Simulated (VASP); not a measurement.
# B15N16 (a cell with a defect) in VASP: a series of runs, part 2 of 2

VASP 6.6.1. Earlier steps stand in the parts before.

### 5 Single point, PBE

INCAR

```
SYSTEM = B15N16
PREC = Accurate
ENCUT = 520
EDIFF = 1E-6
ISMEAR = -1
SIGMA = 0.01
LREAL = Auto
LASPH = .TRUE.
NELM = 120
ALGO = Normal
ISIF = 2
LWAVE = .FALSE.
LCHARG = .FALSE.
GGA = PE
NELECT = 128.0
NBANDS = 84
GGA_COMPAT = .FALSE.
```

KPOINTS

```
Automatic mesh
0
G
  1 1 1
  0 0 0
```

POSCAR

```
B15N16
1.0
   -3.6241103800      3.6241103800     -3.6241103800
    3.6241103800      3.6241103800      3.6241103800
    3.6241103800     -3.6241103800     -3.6241103800
B N
15 16
Direct
    0.2388628958      0.2387765298      0.4910325055
   -0.0016584760      0.2509704188      0.7572501144
   -0.0016699271      0.4982407572      0.4977656061
   -0.0016722725      0.7577255415      0.2504977511
    0.2510636831     -0.0017478772      0.7572481829
    0.2388550318      0.4915017241      0.2382980675
    0.2510643729      0.7577142283     -0.0022342035
    0.4983296066     -0.0017556033      0.4977668478
    0.4915836752      0.2387631472      0.2382944804
    0.4983287788      0.4982407572     -0.0022239941
    0.5050781593      0.7455225467      0.7450424289
    0.7578123214     -0.0017616737      0.2504948539
    0.7578033537      0.2509769032     -0.0022319960
    0.7456130517      0.5049949665      0.7450436706
    0.7456065673      0.7455213050      0.5045334740
   -0.0016470249     -0.0017376678      0.2723053099
   -0.0016670298      0.2727745285     -0.0022288228
   -0.0016590278      0.5025172550      0.7457724011
   -0.0016777911      0.7462486559      0.5020371372
    0.2728564796     -0.0017630534     -0.0022390322
    0.2503367461      0.2502469309      0.7540500188
    0.2420657508      0.4939783319      0.4934979381
    0.2503290201      0.7545162021      0.2497663992
    0.5026052766     -0.0017471874      0.7457722632
    0.4940623525      0.2419800746      0.4934960066
    0.4940608349      0.4939730892      0.2415133393
    0.5025974126      0.7462441031     -0.0022252358
    0.7463375053     -0.0017696757      0.5020349297
    0.7546010505      0.2502394808      0.2497639159
    0.7463326765      0.5025095290     -0.0022278571
    0.7238190135      0.7237377522      0.7232725345
```

Started as:

```
$ cat potpaw_PBE.64/B/POTCAR potpaw_PBE.64/N/POTCAR > POTCAR
$ mpirun -np 1 vasp_gam > vasp.out
```

Run time: 24 s. Hardware: 1 thread of AMD EPYC 9R45 (Zen 5), shared host; peak memory 0.28 GiB.

The run converged. Its results:

| Quantity | Value |
| --- | --- |
| Free energy | -238.2890 eV |
| Largest force | 0.022 eV/Å |

Forces on the atoms (eV/Å):
```
B    0.007  0.020 -0.007
B   -0.018  0.006  0.009
B    0.001  0.000  0.000
B   -0.019 -0.007 -0.008
B   -0.009  0.006  0.018
B    0.006  0.008 -0.019
B   -0.006 -0.018 -0.007
B    0.000  0.000 -0.001
B    0.018  0.008 -0.006
B    0.001  0.000 -0.001
B    0.019 -0.008  0.006
B    0.008 -0.007  0.018
B    0.007 -0.018  0.006
B   -0.006 -0.008 -0.019
B   -0.007  0.019  0.008
N   -0.002 -0.002  0.002
N   -0.002 -0.001  0.000
N    0.001 -0.011 -0.009
N    0.001  0.010  0.008
N    0.002 -0.001  0.001
N   -0.010 -0.002  0.010
N   -0.001  0.009 -0.010
N   -0.009 -0.010  0.002
N    0.009 -0.010 -0.002
N    0.009  0.009  0.001
N    0.009 -0.002 -0.009
N    0.008  0.003  0.009
N   -0.007  0.010 -0.001
N   -0.001 -0.011  0.009
N   -0.009  0.003 -0.008
N   -0.001  0.001  0.000
```

Levels at points of the mesh, in eV from the Fermi level:
```
           k point  band 62  band 63  band 64  band 65  band 66  band 67
(0.00, 0.00, 0.00)    -0.32    -0.32    -0.32     2.99     2.99     2.99
```

Caveat: the k points lie up to 1.23 Å⁻¹ apart; the cell carries a net charge on a neutralising background, which shifts energy and pressure; the cell is charged against a uniform background, so pressure and absolute levels hang on convention.

### 6 Single point, PBE, collinear spin

INCAR

```
SYSTEM = B15N16
PREC     = Accurate       ! precision mode
ENCUT    = 520            ! plane-wave cutoff, eV
EDIFF    = 1E-6           ! SCF threshold, eV
ISMEAR   = -1             ! smearing method
SIGMA    = 0.01           ! smearing width, eV
LREAL    = Auto         
LASPH    = .True.         ! aspherical terms in the spheres
NELM     = 200            ! most SCF steps
ALGO     = Normal         ! electronic algorithm
ISIF     = 2              ! what is computed and relaxed
LWAVE    = .False.        ! write WAVECAR
LCHARG   = .True.         ! write CHGCAR
ISPIN    = 2              ! spin polarisation
MAGMOM   = 0 0 0 0 0 0 0 0 0 0 0 0 0 0 0 0.12 0.03 0.03 0.01 0.03 0.12 0.12 0.03 0.03 0.12 0.01 0.03 0.01 0.03 0.03 0.01 ! initial moments
LORBIT   = 11             ! projections on sites
NUPDOWN  = 1.0            ! fixed moment
GGA      = PE             ! functional
LELF     = .True.         ! ELF
LVHAR    = .True.       
NBANDS   = 88             ! bands
NELECT   = 127.0        
GGA_COMPAT= .False.
```

KPOINTS

```
Automatic mesh
0
Gamma
  1 1 1
  0 0 0
```

POSCAR

```
B15N16
1.0
   -3.6241103800      3.6241103800     -3.6241103800
    3.6241103800      3.6241103800      3.6241103800
    3.6241103800     -3.6241103800     -3.6241103800
B N
15 16
Direct
   -0.0031799448     -0.0042274305      0.0018983353
    0.0087008469      0.2508073487      0.7503725272
    0.0068864292      0.5040748897      0.5000761038
    0.0015616471      0.7574038606      0.2497973767
    0.2518627975      0.0076616109      0.7503746103
    0.2500903900      0.4993256049      0.2569598556
    0.2509808357      0.7499154989      0.0000874549
    0.5051376825      0.0058770301      0.5000966061
    0.5003766735      0.2490346807      0.2569770556
    0.4950669094      0.4940133269     -0.0016623519
    0.4932499023      0.7424856042      0.7432378085
    0.7584263178      0.0004934917      0.2497771584
    0.7509761564      0.2499500428      0.0001132190
    0.7435260966      0.4921625651      0.7432180001
    0.7509769160      0.7499460986      0.5001182902
   -0.0217521507     -0.0227892741      0.2246696745
   -0.0006622819      0.2492712678      0.0029010681
    0.0054188538      0.5015760259      0.7510875617
   -0.0002628469      0.7547689990      0.5001048180
    0.2503251736     -0.0016970218      0.0029034737
    0.2536919858      0.2526543909      0.7755842635
    0.2482669719      0.5226958089      0.5001211020
    0.2516260070      0.7533961105      0.2491215561
    0.5026193944      0.0043730087      0.7510902264
    0.5237098174      0.2472283433      0.5001155975
    0.5022295848      0.5011887364      0.2561801518
    0.4965428439      0.7464866938     -0.0026844674
    0.7558185974     -0.0013084772      0.5001099335
    0.7544383780      0.2505931340      0.2491236017
    0.7475223769      0.4954937467     -0.0026992058
    0.7461422263      0.7450982239      0.7440198658
```

Potentials or basis: VASP PAW PBE potentials, release 64 (B, N).

Started as:

```
$ cat potpaw_PBE.64/B/POTCAR potpaw_PBE.64/N/POTCAR > POTCAR
$ mpirun -np 1 vasp_gam > vasp.out
```

Run time: 67 s. Hardware: 1 thread of AMD EPYC 9R45 (Zen 5), shared host; peak memory 0.35 GiB.

Results (log left out):

| Quantity | Value |
| --- | --- |
| Free energy | -246.5251 eV |
| Largest force | 0.025 eV/Å |
| Net moment | 1.00 μB per cell |
| Site moments | B -0.01, -0.00, +0.00 (each value once); N +0.14, +0.03, +0.01 (each value once) μB |
| Valence electrons inside the program's atomic spheres | B 2.09, 2.07, 2.10, 2.11 (each value once); N 4.03, 3.98, 4.00 (each value once) |

Forces in eV/Å, atoms in the order of the input:
```
B   -0.008  0.022  0.009
B    0.009 -0.006  0.009
B    0.011 -0.020  0.006
B   -0.009 -0.010 -0.018
B   -0.011 -0.008 -0.008
B   -0.015  0.010  0.009
B    0.004  0.000  0.003
B   -0.006 -0.018 -0.007
B   -0.007  0.011  0.014
B    0.008  0.017 -0.005
B    0.011  0.007 -0.016
B    0.019 -0.007  0.007
B   -0.001 -0.001 -0.001
B    0.017  0.008 -0.007
B   -0.002  0.001  0.001
N    0.006  0.007 -0.006
N   -0.005  0.007  0.000
N   -0.002 -0.007  0.007
N   -0.006  0.000 -0.004
N   -0.001  0.004  0.005
N   -0.009  0.007  0.009
N   -0.011 -0.007 -0.007
N   -0.002 -0.006 -0.008
N   -0.008 -0.005  0.001
N    0.005 -0.007  0.008
N   -0.004 -0.004  0.003
N   -0.004  0.008 -0.006
N    0.004  0.001  0.006
N    0.006 -0.008  0.000
N    0.007  0.007  0.001
N    0.004 -0.002 -0.006
```

Caveat: the k points lie up to 1.23 Å⁻¹ apart; the cell carries a net charge on a neutralising background, which shifts energy and pressure; the cell is charged against a uniform background, so pressure and absolute levels hang on convention; the total moment is fixed, so each spin has its own Fermi level.
